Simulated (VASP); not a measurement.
Write the native input for VASP 6.6.1 that does the following.

```
Task                   : single point
Functional             : PBE
Potentials or basis    : VASP PAW PBE potentials, release 64 (Ti_sv, H)
Cutoff                 : 500 eV
k mesh                 : 6 × 6 × 6
Occupations            : gaussian, width 0.1 eV
Spin                   : no spin polarisation
Dipole correction      : no
Further INCAR settings : ALGO = Normal; EDIFF = 1e-06; NBANDS = 18
```

The structure of TiH5 lies in POSCAR:

```
TiH5
1.0
    0.0000000000      2.9945642400      2.9945642400
    2.9945642400      0.0000000000      2.9945642400
    2.9945642400      2.9945642400      0.0000000000
Ti H
1 5
Direct
    0.0000000000      0.0000000000      0.0000000000
    0.2500000000      0.2500000000      0.2500000000
    0.6242626200      0.1272121400      0.6242626200
    0.6242626200      0.6242626200      0.1272121400
    0.6242626200      0.6242626200      0.6242626200
    0.1272121400      0.6242626200      0.6242626200
```

The cell was generated, and may not be a known phase.

These files were run (other wordings do the same):

INCAR

```
SYSTEM = TiH5
PREC = Accurate ; ENCUT = 500
EDIFF = 1E-6 ; ISMEAR = 0
SIGMA = 0.1 ; LREAL = .FALSE.
LASPH = .TRUE. ; NELM = 120
ALGO = Normal ; ISIF = 2
LWAVE = .FALSE. ; LCHARG = .TRUE.
GGA = PE ; LELF = .TRUE.
LVHAR = .TRUE. ; NBANDS = 18
GGA_COMPAT = .FALSE.
```

KPOINTS

```
regular mesh
0
G
  6 6 6
  0 0 0
```

Potentials or basis: VASP PAW PBE potentials, release 64 (Ti_sv, H).

Command:

```console
$ cat potpaw_PBE.64/Ti_sv/POTCAR potpaw_PBE.64/H/POTCAR > POTCAR
$ mpirun -np 1 vasp_std > vasp.out
```

Results of the run:

The pressure is -27.3 GPa. The largest force is 0.248 eV/Å and the band gap on the k mesh is zero (an odd number of electrons rules out a gap without spin polarisation).

Caveat: the cell stands under tension; an odd number of electrons without spin polarisation forces a metal; a magnetic or distorted state may lie lower.

Run time: 14 s on 1 thread of Intel(R) Xeon(R) Processor (Emerald Rapids) (shared host), peak memory 0.17 GiB.
